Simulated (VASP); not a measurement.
# Cr: single point with PBE

The system is Cr.

```
Cr
1.0
    -1.42432    1.42432    1.42432
     1.42432   -1.42432    1.42432
     1.42432    1.42432   -1.42432
Cr
1
Cartesian
  0.0000 0.0000 0.0000
```

```
Program             : VASP 6.6.1
Task                : single point
Functional          : PBE
Potentials or basis : VASP PAW PBE potentials, release 64 (Cr_pv)
Cutoff              : 500 eV
k mesh              : 15 × 15 × 15
Occupations         : fermi-dirac, width 0.1 eV
Spin                : no spin polarisation
```

```
Pressure               : -0.6 GPa
Band gap on the k mesh : zero (band 6 reaches 13.29 eV, above the bottom of band 7 at 10.06 eV)
```

Levels at points of the mesh, in eV from the Fermi level:
```tsv
k point	band 2	band 3	band 4	band 5	band 6	band 7	band 8	band 9	band 10	band 11
(0.00, 0.00, 0.00)	-42.71	-42.71	-7.85	-0.90	-0.90	-0.90	1.15	1.15	7.13	22.30
```

Wall time 7.4 s on 1 thread of Intel(R) Xeon(R) 6975P-C (Granite Rapids), on a shared host, peak memory 0.12 GiB.

Caveat: the run has no spin polarisation. Spin polarisation is off, so any magnetic state and its effect on volume and gap are missing.
